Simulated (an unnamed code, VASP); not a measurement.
## One calculation of BeTe2, two programs

```
Be Te
1.0
    -2.30032   -5.00066    3.40112
    -2.30032    5.00066    3.40112
    -4.60063    0.00000   -6.80224
Be Te
4 8
Direct
  0.37500 0.37500 0.62500
  0.87500 0.87500 0.12500
  0.12500 0.12500 0.87500
  0.62500 0.62500 0.37500
  0.21172 0.98241 0.59706
  0.71172 0.48241 0.09706
  0.76759 0.53828 0.65294
  0.26759 0.03828 0.15294
  0.73241 0.96172 0.84706
  0.23241 0.46172 0.34706
  0.28828 0.51759 0.90294
  0.78828 0.01759 0.40294
```

Alike in both runs: task single point; functional PBE; k mesh 4 × 4 × 4; occupations gaussian, width 0.2 eV; no spin polarisation.

|  | VASP | unnamed code |
| --- | --- | --- |
| version | VASP 6.6.1 | unnamed code |
| potentials or method | VASP PAW PBE potentials, release 64 (Be, Te) | scalar-relativistic, plane waves, PAW |
| plane-wave cutoff (eV) | 520 | 420 |
| valence electrons in the cell | 56 | 136 |

The unnamed code gave:

| Item | Value |
| --- | --- |
| gap on the k mesh at the Fermi level (eV) | 0.26 |
| least direct gap on the mesh (eV) | 0.65 |
| pressure (GPa) | 0.0 |
| rms of the force components (eV/Å) | 0.003 |

Problem. What did VASP give for the same quantities?

Solution. gap on the k mesh at the Fermi level (eV): 0.25; least direct gap on the mesh (eV): 0.64; pressure (GPa): 0.1; rms of the force components (eV/Å): 0.013.

Atom by atom the forces differ by 0.012 eV/Å (rms over components). VASP's potentials hold 56 valence electrons a cell and the unnamed code's 136, so a difference there can come from the potentials and not from the codes.

Spin-orbit coupling is off throughout.

Run times:

|  | VASP | unnamed code |
| --- | --- | --- |
| wall time | not given | 12 s |
| run on | 1 core | 1 thread |
| processor | Intel Xeon 6975P-C (Granite Rapids) | AMD EPYC 9R45 (Zen 5) |
| launch command | `mpirun -np 1 vasp_std > vasp.out` | `dft run input.yaml --threads 1 --pin off --max-ram 2560MiB --backend cpu --events-out ev --progress --plain --runs-dir out` |

Each time is that of a single run on a shared host, so it is rough. A time includes anything else that the run computed. The unnamed code was a development build. These times show the scale of the cost.
